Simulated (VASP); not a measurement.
Wanted: the native input for a VASP 6.6.1 run.

* Task: relaxation of cell and atoms
* Functional: PBEsol
* Potentials or basis: VASP PAW PBE potentials, release 64 (Zr_sv, O)
* Cutoff: 600 eV
* k mesh: 8 × 8 × 8
* Occupations: gaussian, width 0.02 eV
* Spin: no spin polarisation
* Target pressure: 40 GPa
* Dipole correction: no
* Further INCAR settings: ALGO = Normal; EDIFF = 1e-07; IBRION = 2; EDIFFG = -0.008; NSW = 70; ISIF = 3

The structure of ZrO2 lies in POSCAR:

```
ZrO2
1.0
    0.0000000000      2.4292642535      2.4292642535
    2.4292642535      0.0000000000      2.4292642535
    2.4292642535      2.4292642535      0.0000000000
Zr O
1 2
Direct
    0.0000000000      0.0000000000      0.0000000000
    0.2500000000      0.2500000000      0.2500000000
    0.7500000000      0.7500000000      0.7500000000
```

One way to write it, as run:

INCAR

```
PREC     = Accurate       # precision mode
ENCUT    = 600            # plane-wave cutoff, eV
EDIFF    = 1E-7           # SCF threshold, eV
ISMEAR   = 0              # smearing method
SIGMA    = 0.02           # smearing width, eV
LREAL    = False          # projectors in reciprocal space
LASPH    = True           # aspherical terms in the spheres
NELM     = 120            # most SCF steps
ALGO     = Normal         # electronic algorithm
ISIF     = 3              # what is computed and relaxed
LWAVE    = False          # write WAVECAR
LCHARG   = False          # write CHGCAR
GGA      = PS             # functional
IBRION   = 2              # ionic algorithm
NSW      = 70             # ionic steps
EDIFFG   = -0.008         # ionic threshold
PSTRESS  = 400.0        
GGA_COMPAT= False        
NELMIN   = 4
```

KPOINTS

```
Automatic mesh
0
Gamma
  8 8 8
```

Potentials or basis: VASP PAW PBE potentials, release 64 (Zr_sv, O).

The run is started by

```sh
$ cat potpaw_PBE.64/Zr_sv/POTCAR potpaw_PBE.64/O/POTCAR > POTCAR
$ mpirun -np 1 vasp_std > vasp.out
```

Results of the run:

```json
{
  "Relaxed volume": "9.59 Å³/atom",
  "Relaxed cell": "a = 3.440 Å, b = 3.440 Å, c = 3.440 Å, α = 60.00°, β = 60.00°, γ = 60.00°",
  "Space group after relaxing (to 0.1 Å)": "Fm-3m (No. 225)",
  "Energy change on relaxing (the run minimises the enthalpy)": "-9.4 meV/atom",
  "Ionic steps": "3",
  "Pressure after relaxing": "40.0 GPa",
  "Band gap on the k mesh": "3.62 eV (least direct gap 4.19 eV)"
}
```

Caveat: the cell is relaxed towards a set pressure, so the run minimises the enthalpy, not the energy; the PAW data sets were made with another functional, which shifts forces and pressure a little.

Wall time 96 s on 1 thread of AMD EPYC 7R13, on a shared host, peak memory 0.17 GiB.
